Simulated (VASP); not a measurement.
**Al4FeCo3: single point with PBE**

The system is Al4FeCo3.

```xyz
8
Lattice="0.0002 -0.0001 2.8536 5.7080 0.0000 0.0004 0.0000 5.7096 -0.0001" Properties=species:S:1:pos:R:3 pbc="T T T"
Al    4.2674    4.2686    0.0001
Al    4.2675    1.4409    0.0001
Al    1.4406    4.2685    0.0000
Al    1.4406    1.4411    0.0001
Fe    2.8542    2.8547    1.4270
Co    2.8540    0.0000    1.4270
Co    0.0000    2.8548    1.4268
Co    0.0002   -0.0001    1.4268
```

```
Program                : VASP 6.6.1
Task                   : single point
Functional             : PBE
Potentials or basis    : VASP PAW PBE potentials, release 64 (Al, Fe, Co)
Cutoff                 : 520 eV
k mesh                 : 8 × 4 × 4
Occupations            : gaussian, width 0.2 eV
Spin                   : no spin polarisation
Dipole correction      : no
Further INCAR settings : ALGO = Fast; EDIFF = 1e-06; NBANDS = 34
```

The pressure is 0.1 GPa. The largest force is 0.005 eV/Å. The band gap on the k mesh is zero (an odd number of electrons rules out a gap without spin polarisation).

Forces in eV/Å, atoms in the order of the input:
```
Al   0.004  0.004  0.001
Al   0.003 -0.003  0.002
Al  -0.004  0.004  0.000
Al  -0.004 -0.004  0.000
Fe   0.000  0.000 -0.001
Co   0.000  0.000 -0.001
Co   0.001  0.000 -0.001
Co   0.000  0.000  0.000
```

Levels at points of the mesh, in eV from the Fermi level:
| k point | band 21 | band 22 | band 23 | band 24 | band 25 | band 26 | band 27 | band 28 |
| --- | --- | --- | --- | --- | --- | --- | --- | --- |
| (0.00, 0.00, 0.00) | -0.58 | -0.37 | -0.05 | -0.05 | 0.08 | 0.53 | 0.84 | 2.89 |
| (0.50, 0.00, 0.00) | -0.23 | -0.02 | -0.02 | 0.24 | 0.34 | 0.92 | 2.73 | 2.73 |
| (0.00, 0.50, 0.00) | -0.71 | -0.57 | -0.31 | -0.06 | 0.32 | 0.77 | 1.80 | 2.06 |
| (0.50, 0.50, 0.00) | -0.02 | 0.23 | 0.32 | 0.49 | 0.49 | 0.62 | 0.67 | 1.01 |
| (0.00, 0.00, 0.50) | -0.71 | -0.57 | -0.31 | -0.05 | 0.33 | 0.78 | 1.80 | 2.05 |
| (0.50, 0.00, 0.50) | -0.02 | 0.23 | 0.32 | 0.49 | 0.49 | 0.62 | 0.67 | 1.01 |
| (0.00, 0.50, 0.50) | -0.95 | -0.94 | -0.31 | -0.31 | 1.90 | 1.98 | 1.98 | 2.44 |
| (0.50, 0.50, 0.50) | -0.39 | -0.34 | -0.17 | -0.17 | 0.47 | 0.47 | 0.53 | 1.32 |

Run time: 2.5 min on 1 thread of AMD EPYC 9R45 96-Core Processor (Zen 5) (shared host), peak memory 0.3 GiB.

Caveat: the run has no spin polarisation. Spin polarisation is off, so any magnetic state and its effect on volume and gap are missing.
